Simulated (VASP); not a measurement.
TaN, 2 atoms in the cell. Symmetry: Fm-3m, No. 225, cubic system. Conventional cell: a = 4.348 Å, b = 4.348 Å, c = 4.348 Å, α = 90.00°, β = 90.00°, γ = 90.00°. Ta (site symmetry m-3m) has 6 N at 2.17 Å within 2.9 Å. N (site symmetry m-3m) has 6 Ta at 2.17 Å within 2.9 Å. 

- Program: VASP 6.6.1
- Task: single point
- Functional: LDA
- Potentials or basis: VASP PAW LDA potentials, release 64 (Ta_sv_GW, N)
- Cutoff: 700 eV
- k mesh: 16 × 16 × 16
- Occupations: gaussian, width 0.1 eV
- Spin: no spin polarisation
- Hubbard terms: Ta d U = 8.0 eV
- Dipole correction: no
- Further INCAR settings: ALGO = Normal; EDIFF = 1e-06; NBANDS = 16

Potentials or basis: VASP PAW LDA potentials, release 64 (Ta_sv_GW, N).

Run with:

```console
$ cat potpaw_LDA.64/Ta_sv_GW/POTCAR potpaw_LDA.64/N/POTCAR > POTCAR
$ mpirun -np 1 vasp_std > vasp.out
```

Hardware: 1 thread of Intel(R) Xeon(R) Platinum 8259CL CPU @ 2.50GHz (Skylake/Cascade Lake), with other jobs on the host.

**Question.** How long does it take, and how much memory?

**Answer.** Wall time 110 s on 1 thread of Intel(R) Xeon(R) Platinum 8259CL CPU @ 2.50GHz (Skylake/Cascade Lake) (shared host), peak memory 0.21 GiB. Counts: scf iterations 13, k points 145.
